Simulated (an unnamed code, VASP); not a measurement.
# Two plane-wave programs on V

INCAR

```
SYSTEM = V
ALGO = Normal ; EDIFF = 1E-7
ENCUT = 520 ; GGA = RP
ISIF = 2 ; ISMEAR = -1
LASPH = .True. ; LCHARG = .True.
LELF = .True. ; LREAL = .False.
LVHAR = .True. ; LWAVE = .False.
NBANDS = 26 ; NELM = 80
PREC = Accurate ; SIGMA = 0.1
```

KPOINTS

```
k-points
0
Gamma
  9 9 15
  0 0 0
```

Contents of POSCAR:

```
V
1.0
    4.6578559270      0.0000000000      0.0000000000
   -2.3289279635      4.0338215599      0.0000000000
    0.0000000000      0.0000000000      2.5069004294
V
3
Direct
    0.0000000000      1.0000000000      0.0000000000
    0.3333333333      0.6666666667      0.5000000000
    0.6666666667      0.3333333333      0.5000000000
```

Input for the unnamed code:

```yaml
crystal:
  lattice:
    - [4.657855927, 0.0, 0.0]
    - [-2.3289279635, 4.0338215599, 0.0]
    - [0.0, 0.0, 2.5069004294]
  atoms:
    - { symbol: V, position: [0.0, 1.0, 0.0] }
    - { symbol: V, position: [0.3333333333, 0.6666666667, 0.5] }
    - { symbol: V, position: [0.6666666667, 0.3333333333, 0.5] }
hamiltonian:
  xc: rpbe
  pseudopotentials:
    kind: paw
    paw:
      V: "pseudopotentials/V.paw"
basis:
  ecutwfc: 420
  fft_grid_basis: typed
kpoints:
  mp_grid: { grid: [9, 9, 15], shift: [0, 0, 0] }
magnetization:
  spin_polarized: false
scf:
  occupations: { method: fermi_dirac, width: 0.1 }
  lower_state_search: "off"
output:
  stress: true
```

Alike in both runs: task single point; functional RPBE; k mesh 9 × 9 × 15; occupations fermi-dirac, width 0.1 eV; no spin polarisation.

|  | VASP | unnamed code |
| --- | --- | --- |
| version | VASP 6.6.1 | unnamed code |
| potentials or method | VASP PAW PBE potentials, release 64 (V_sv) | plane waves (420 eV) with PAW, scalar-relativistic |
| plane-wave cutoff (eV) | 520 | 420 |
| valence electrons in the cell | 39 | 39 |

|  | VASP | unnamed code | unnamed code less VASP |
| --- | --- | --- | --- |
| pressure (GPa) | -14.8 | -14.9 | -0.18 |
| traceless stress, the component that is largest in VASP (GPa) | -0.10 | -0.16 | -0.063 |

VASP's potentials were made for PBE, not for RPBE.
